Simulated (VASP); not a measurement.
# Mg2H (Fm-3m) in VASP: further runs

Runs on Mg2H. Level: PBE. Tasks: single point, relaxation of cell and atoms.

All numbers are computed with VASP 6.6.1; they aren't measurements. Logs are shortened: lines on timing, memory, paths and dates and some standing lists are left out, and cuts for length are marked.

## 1. The cell of the first run

The structure is cubic, space group Fm-3m (No. 225). Conventional cell: a = 5.890 Å, b = 5.890 Å, c = 5.890 Å, α = 90.00°, β = 90.00°, γ = 90.00°. Mg (site symmetry -43m) has 4 H at 2.55 Å and 6 Mg at 2.95 Å within 3.4 Å. H (site symmetry m-3m) has 8 Mg at 2.55 Å within 3.4 Å.

## 2. Single point, PBE

INCAR reads:

```
ALGO = Normal
EDIFF = 1E-6
ENCUT = 600
GGA = PE
GGA_COMPAT = False
ISIF = 2
ISMEAR = 1
LASPH = True
LCHARG = False
LREAL = False
LWAVE = False
NBANDS = 10
NELM = 120
PREC = Accurate
SIGMA = 0.1
```

KPOINTS reads:

```
k-points
0
Gamma
  14 14 14
```

POSCAR reads:

```
Mg2H
1.0
    0.0000000000      2.9452382442      2.9452382442
    2.9452382442      0.0000000000      2.9452382442
    2.9452382442      2.9452382442      0.0000000000
Mg H
2 1
Direct
    0.2500000000      0.2500000000      0.2500000000
    0.7500000000      0.7500000000      0.7500000000
    0.0000000000      0.0000000000      0.0000000000
```

Potentials or basis: VASP PAW PBE potentials, release 64 (Mg, H).

Command:

```console
$ cat potpaw_PBE.64/Mg/POTCAR potpaw_PBE.64/H/POTCAR > POTCAR
$ mpirun -np 1 vasp_std > vasp.out
```

OUTCAR:

```text
EDIFF = 1E-6
   ENCUT = 600
   GGA = PE
   ISIF = 2
   ISMEAR = 1
   LASPH = True
   LREAL = False
   NELM = 120
   PREC = Accurate

 ion  position               nearest neighbor table
   1  0.250  0.250  0.250-   2 2.95   2 2.95   2 2.95   2 2.95   2 2.95   2 2.95
   2  0.750  0.750  0.750-   1 2.95   1 2.95   1 2.95   1 2.95   1 2.95   1 2.95
   3  0.000  0.000  0.000-

  LATTYP: Found a face centered cubic cell.
 ALAT       =     5.8904764884

  Lattice vectors:

 A1 = (   0.0000000000,   2.9452382442,   2.9452382442)
 A2 = (   2.9452382442,   0.0000000000,   2.9452382442)
 A3 = (   2.9452382442,   2.9452382442,   0.0000000000)

Analysis of symmetry for initial positions (statically):
=====================================================================
 Subroutine PRICEL returns:
 Original cell was already a primitive cell.

 Routine SETGRP: Setting up the symmetry group for a
 face centered cubic supercell.

 Subroutine GETGRP returns: Found 48 space group operations
 (whereof 48 operations were pure point group operations)
 out of a pool of 48 trial point group operations.

The static configuration has the point symmetry O_h .

Analysis of symmetry for dynamics (positions and initial velocities):
=====================================================================
 Subroutine PRICEL returns:
 Original cell was already a primitive cell.

 Routine SETGRP: Setting up the symmetry group for a
 face centered cubic supercell.

 Subroutine GETGRP returns: Found 48 space group operations
 (whereof 48 operations were pure point group operations)
 out of a pool of 48 trial point group operations.

The dynamic configuration has the point symmetry O_h .

 Subroutine INISYM returns: Found 48 space group operations
 (whereof 48 operations are pure point group operations),
 and found     1 'primitive' translations

----------------------------------------------------------------------------------------

                                     Primitive cell

  volume of cell :      51.0965

  direct lattice vectors                    reciprocal lattice vectors
     0.000000000  2.945238244  2.945238244    -0.169765553  0.169765553  0.169765553
     2.945238244  0.000000000  2.945238244     0.169765553 -0.169765553  0.169765553
     2.945238244  2.945238244  0.000000000     0.169765553  0.169765553 -0.169765553

  length of vectors
     4.165195869  4.165195869  4.165195869     0.294042564  0.294042564  0.294042564

  position of ions in fractional coordinates (direct lattice)
     0.250000000  0.250000000  0.250000000
     0.750000000  0.750000000  0.750000000
     0.000000000  0.000000000  0.000000000

  ion indices of the primitive-cell ions
   primitive index   ion index
                 1           1
                 2           2
                 3           3

----------------------------------------------------------------------------------------

 KPOINTS: k-points

Automatic generation of k-mesh.
 Grid dimensions read from file:
 generate k-points for:   14   14   14

 Generating k-lattice:

  Cartesian coordinates                     Fractional coordinates (reciprocal lattice)
    -0.012126111  0.012126111  0.012126111     0.071428571  0.000000000  0.000000000
     0.012126111 -0.012126111  0.012126111     0.000000000  0.071428571  0.000000000
     0.012126111  0.012126111 -0.012126111     0.000000000  0.000000000  0.071428571

  Length of vectors
     0.021003040  0.021003040  0.021003040

  Shift w.r.t. Gamma in fractional coordinates (k-lattice)
     0.000000000  0.000000000  0.000000000

 Subroutine IBZKPT returns following result:
 ===========================================

 Found    104 irreducible k-points:

 Following reciprocal coordinates:
            Coordinates               Weight
  0.000000  0.000000  0.000000      1.000000
  0.071429  0.000000  0.000000      8.000000
  0.142857  0.000000  0.000000      8.000000
  0.214286  0.000000  0.000000      8.000000
  0.285714  0.000000  0.000000      8.000000
  0.357143  0.000000  0.000000      8.000000
[... 16 lines left out ...]
  0.214286  0.142857  0.000000     24.000000
  0.285714  0.142857  0.000000     24.000000
 [... further k-points ...]
   k-points           NKPTS =    104   k-points in BZ     NKDIM =    104   number of bands    NBANDS=     10
   number of dos      NEDOS =    301   number of ions     NIONS =      3
   total plane-waves  NPLWV =  46656
   dimension x,y,z NGX =    36 NGY =   36 NGZ =   36
   dimension x,y,z NGXF=    72 NGYF=   72 NGZF=   72
   ions per type =               2   1
   NGX,Y,Z   is equivalent  to a cutoff of  14.37, 14.37, 14.37 a.u.
   NGXF,Y,Z  is equivalent  to a cutoff of  28.74, 28.74, 28.74 a.u.
 SYSTEM =  unknown system
   PREC   = accura    normal or accurate (medium, high low for compatibility)
   ISTART =      0    job   : 0-new  1-cont  2-samecut
   ICHARG =      2    charge: 1-file 2-atom 10-const
   ISPIN  =      1    spin polarized calculation?
   LNONCOLLINEAR =      F non collinear calculations
   LSORBIT =      F    spin-orbit coupling
   LASPH  =      T    aspherical Exc in radial PAW
   ENCUT  =  600.0 eV  44.10 Ry    6.64 a.u.   8.32  8.32  8.32*2*pi/ulx,y,z
   NELM   =    120;   NELMIN=  2; NELMDL= -5     # of ELM steps
   EDIFF  = 0.1E-05   stopping-criterion for ELM
   LREAL  =      F    real-space projection
   EDIFFG = 0.1E-04   stopping-criterion for IOM
   NSW    =      0    number of steps for IOM
   IBRION =     -1    ionic relax: 0-MD 1-quasi-New 2-CG
   NFREE  =      0    steps in history (QN), initial steepest desc. (CG)
   ISIF   =      2    stress and relaxation
   ISYM   =      2    0-nonsym 1-usesym 2-fastsym
   POTIM  = 0.5000    time-step for ionic-motion
   TEBEG  =    0.0;   TEEND  =   0.0 temperature during run
   PSTRESS=    0.0 pullay stress
   NELECT =       5.0000    total number of electrons
   NUPDOWN=      -1.0000    fix difference up-down
   EMIN   =  10.00;   EMAX   =-10.00  energy-range for DOS
   EFERMI =   0.00;   METHOD = LEGACY
   ISMEAR =     1;   SIGMA  =   0.10  broadening in eV -4-tet -1-fermi 0-gaus
   EFERMI_NEDOS =   21; number of points for ismear=-14 and -15
   IALGO  =     38    algorithm
   IMIX   =      4    mixing-type and parameters
     AMIX     =   0.40;   BMIX     =  1.00
     AMIX_MAG =   1.60;   BMIX_MAG =  1.00
  volume/ion in A,a.u.               =      17.03       114.94
  Fermi-wavevector in a.u.,A,eV,Ry     =   0.754399  1.425607  7.743317  0.569118
  Thomas-Fermi vector in A             =   1.852057
   LORBIT       =      0    0 simple, 1 ext, 2 COOP (PROOUT), +10 PAW based schemes
   GGA     = PE    functional components
   LHFCALC =     F    Hartree Fock is set to
   AEXX    =    0.0000 exact exchange contribution
   IVDW    =     0    specifies the selected vdW correction
   LEPSILON=     F    determine dielectric tensor
   LRPA    =     F    only Hartree local field effects (RPA)
 non-spin polarized calculation
 Methfessel and Paxton  Order N= 1 SIGMA  =   0.10
  energy-cutoff  :      600.00
  volume of cell :       51.10
 maximum number of plane-waves:      1735
 NGX is ok and might be reduce to    36

 number of electron       5.0000000 magnetization

 Free energy of the ion-electron system (eV)
  ---------------------------------------------------
  ext. energy  EPLUGINS =         0.00000000
  ---------------------------------------------------
  free energy    TOTEN  =        -5.07482574 eV

  energy without entropy =       -5.07427369  energy(sigma->0) =       -5.07464172

 E-fermi :   2.4426     XC(G=0):  -8.4957

 val. band max:        2.4411810601   @ k =   0.4286   0.2857   0.0000
 cond. band min:       2.4818660623   @ k =  -0.2143   0.2143   0.0000
 fundamental gap:      0.0406850022
 Fermi energy:         2.4425786321

 k-point     1 :       0.0000    0.0000    0.0000
  band No.  band energies     occupation
      1      -5.3919      2.00000
      2       3.8783     -0.00000
      3       7.0545      0.00000
      4       7.0545      0.00000
      5       7.0545      0.00000
      6       7.5885      0.00000
      7       7.5885      0.00000
      8       7.5885      0.00000
      9      10.5838      0.00000
     10      10.5838      0.00000

 k-point     2 :       0.0714    0.0000    0.0000
  band No.  band energies     occupation
      1      -5.3308      2.00000
      2       3.6706     -0.00000
      3       6.2141      0.00000
      4       6.7581      0.00000
      5       6.7581      0.00000
      6       7.9988      0.00000
      7       7.9988      0.00000
      8       8.5365      0.00000
      9      10.0253      0.00000
     10      10.0253      0.00000

 k-point     3 :       0.1429    0.0000    0.0000
  band No.  band energies     occupation
      1      -5.1488      2.00000
      2       3.0306     -0.00000
      3       5.4731      0.00000
      4       6.4016      0.00000
      5       6.4016      0.00000
      6       8.6453      0.00000
      7       8.6453      0.00000
      8       9.2500      0.00000
      9       9.2500      0.00000
     10       9.5422      0.00000

 k-point     4 :       0.2143    0.0000    0.0000
  band No.  band energies     occupation
      1      -4.8502      2.00000
      2       2.0778      2.00000
      3       5.0446      0.00000
      4       6.1442      0.00000
      5       6.1442      0.00000
      6       8.3310      0.00000
      7       8.3310      0.00000
      8       9.6402      0.00000
      9       9.6402      0.00000
     10       9.8581      0.00000
[... 222 lines left out ...]
 k-point    22 :       0.1429    0.1429    0.0000
  band No.  band energies     occupation
      1      -5.0678      2.00000
      2       3.0720     -0.00000
      3       5.3862      0.00000
      4       5.3862      0.00000
      5       6.3474      0.00000
      6       7.5634      0.00000
      7       8.7297      0.00000
      8       9.8971      0.00000
      9       9.8971      0.00000
     10      10.8979      0.00000

 k-point    23 :       0.2143    0.1429    0.0000
  band No.  band energies     occupation
      1      -4.8482      2.00000
      2       2.5680     -0.07065
      3       4.7720      0.00000
      4       5.0492      0.00000
      5       6.4378      0.00000
      6       6.8361      0.00000
      7       8.9486      0.00000
      8      10.3844      0.00000
      9      10.7764      0.00000
     10      10.7862      0.00000

 k-point    24 :       0.2857    0.1429    0.0000
  band No.  band energies     occupation
      1      -4.5164      2.00000
      2       1.7581      2.00000
      3       4.2003     -0.00000
      4       4.8294      0.00000
      5       6.0419      0.00000
      6       7.0842      0.00000
      7       9.0515      0.00000
      8       9.7554      0.00000
      9      11.1261      0.00000
     10      11.6363      0.00000

 [... further k-points ...]

------------------------ aborting loop because EDIFF is reached ----------------------------------------

  FORCE on cell =-STRESS in cart. coord.  units (eV):
  Direction    XX          YY          ZZ          XY          YZ          ZX
  --------------------------------------------------------------------------------------
  -------------------------------------------------------------------------------------
  Total       -0.0463994     -0.0463994     -0.0463994      0.0000000      0.0000000      0.0000000
  in kB       -1.4548954     -1.4548954     -1.4548954      0.0000000      0.0000000      0.0000000
  external PRESSURE =      -1.4548954 kB  Pullay stress =       0.0000000 kB

 VOLUME and BASIS-vectors are now :
 -----------------------------------------------------------------------------
  energy-cutoff  :      600.00
  volume of cell :       51.10
      direct lattice vectors                 reciprocal lattice vectors
     0.000000000  2.945238244  2.945238244    -0.169765553  0.169765553  0.169765553
     2.945238244  0.000000000  2.945238244     0.169765553 -0.169765553  0.169765553
     2.945238244  2.945238244  0.000000000     0.169765553  0.169765553 -0.169765553

 POSITION                                       TOTAL-FORCE (eV/Angst)
 -----------------------------------------------------------------------------------
      1.47262      1.47262      1.47262        -0.000000     -0.000000     -0.000000
      4.41786      4.41786      4.41786         0.000000      0.000000      0.000000
      0.00000      0.00000      0.00000        -0.000000     -0.000000      0.000000
 -----------------------------------------------------------------------------------
    total drift:                               -0.000000      0.000000      0.000000

  FREE ENERGIE OF THE ION-ELECTRON SYSTEM (eV)
  ---------------------------------------------------
  free  energy   TOTEN  =        -5.0748257410 eV

  energy  without entropy=       -5.0742736913  energy(sigma->0) =       -5.07464172
```

Run time: 93 s. Hardware: 1 thread of Intel Xeon 8481C, shared host; peak memory 0.24 GiB.

What came out:

* Free energy: -5.0748 eV
* Pressure: -0.1 GPa
* Band gap on the k mesh: zero (an odd number of electrons rules out a gap without spin polarisation)

## 3. Relaxation of cell and atoms, PBE

INCAR reads:

```
PREC = Accurate ; ENCUT = 600
EDIFF = 1E-7 ; ISMEAR = 1
SIGMA = 0.1 ; LREAL = False
LASPH = True ; NELM = 120
ALGO = Normal ; ISIF = 3
LWAVE = False ; LCHARG = False
GGA = PE ; IBRION = 2
NSW = 100 ; EDIFFG = -0.01
GGA_COMPAT = False ; NELMIN = 4
```

KPOINTS reads:

```
regular mesh
0
Gamma
  14 14 14
```

POSCAR is that of step 2.

Potentials or basis: VASP PAW PBE potentials, release 64 (Mg, H).

Command:

```console
$ cat potpaw_PBE.64/Mg/POTCAR potpaw_PBE.64/H/POTCAR > POTCAR
$ mpirun -np 1 vasp_std > vasp.out
```

Run time: 59 s. Hardware: 1 thread of Intel Xeon 8481C, shared host; peak memory 0.24 GiB.

It converged, with:

| Quantity | Value |
| --- | --- |
| Free energy | -5.0749 eV |
| Relaxed volume | 16.99 Å³/atom |
| Relaxed cell | a = 4.162 Å, b = 4.162 Å, c = 4.162 Å, α = 60.00°, β = 60.00°, γ = 60.00° |
| Space group after relaxing (to 0.1 Å) | Fm-3m (No. 225) |
| Energy gained by relaxing | 0.0 meV/atom |
| Ionic steps | 2 |
| Pressure after relaxing | -0.1 GPa |
| Band gap on the k mesh | zero (an odd number of electrons rules out a gap without spin polarisation) |

Final structure:
```
Mg H
1.0
     0.00000    2.94306    2.94306
     2.94306    0.00000    2.94306
     2.94306    2.94306    0.00000
Mg H
2 1
Direct
  0.25000 0.25000 0.25000
  0.75000 0.75000 0.75000
  0.00000 0.00000 0.00000
```

Levels at points of the mesh, in eV from the Fermi level:
| k point | band 1 | band 2 | band 3 | band 4 | band 5 | band 6 |
| --- | --- | --- | --- | --- | --- | --- |
| (0.00, 0.00, 0.00) | -7.85 | 1.44 | 4.62 | 4.62 | 4.62 | 5.15 |
| (0.50, 0.00, 0.00) | -5.66 | -3.56 | 2.08 | 3.66 | 3.66 | 4.08 |
| (0.50, 0.50, 0.00) | -4.89 | -2.70 | 0.33 | 0.96 | 0.96 | 2.14 |

The gap in the log of VASP goes by the Fermi energy; the results here count the filled bands.